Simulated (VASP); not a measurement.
**TiO2: single point with PBE+D3(BJ)**

System: TiO2, a slab with vacuum.

```
CELL_PARAMETERS angstrom
2.82800 0.00000 0.00000
-1.41400 2.44912 0.00000
0.00000 0.00000 32.00000
ATOMIC_POSITIONS crystal
Ti 0.00000 0.00000 0.50000
O 0.33333 0.66667 0.53225
O 0.66667 0.33333 0.46775
```

```
Program             : VASP 6.6.1
Task                : single point
Functional          : PBE
Dispersion          : D3(BJ)
Potentials or basis : VASP PAW PBE potentials, release 64 (Ti_sv, O)
Cutoff              : 520 eV
k mesh              : 9 × 9 × 1
Occupations         : gaussian, width 0.02 eV
Spin                : no spin polarisation
```

* Largest force: 0.070 eV/Å
* Band gap on the k mesh: 2.91 eV (least direct gap 3.06 eV)
* Dispersion energy per atom: -0.150 eV

Forces in eV/Å, atoms in the order of the input:
```
Ti   0.000  0.000  0.000
O    0.000  0.000  0.070
O    0.000  0.000 -0.070
```

Levels at points of the mesh, in eV from the valence-band top:
```tsv
k point	band 9	band 10	band 11	band 12	band 13	band 14	band 15	band 16
(0.00, 0.00, 0.00)	-3.41	-0.82	0.00	0.00	3.06	3.06	4.65	7.28
```

Run time: 99 s on 1 thread of Intel(R) Xeon(R) Processor (Emerald Rapids), on a shared host, peak memory 0.39 GiB.
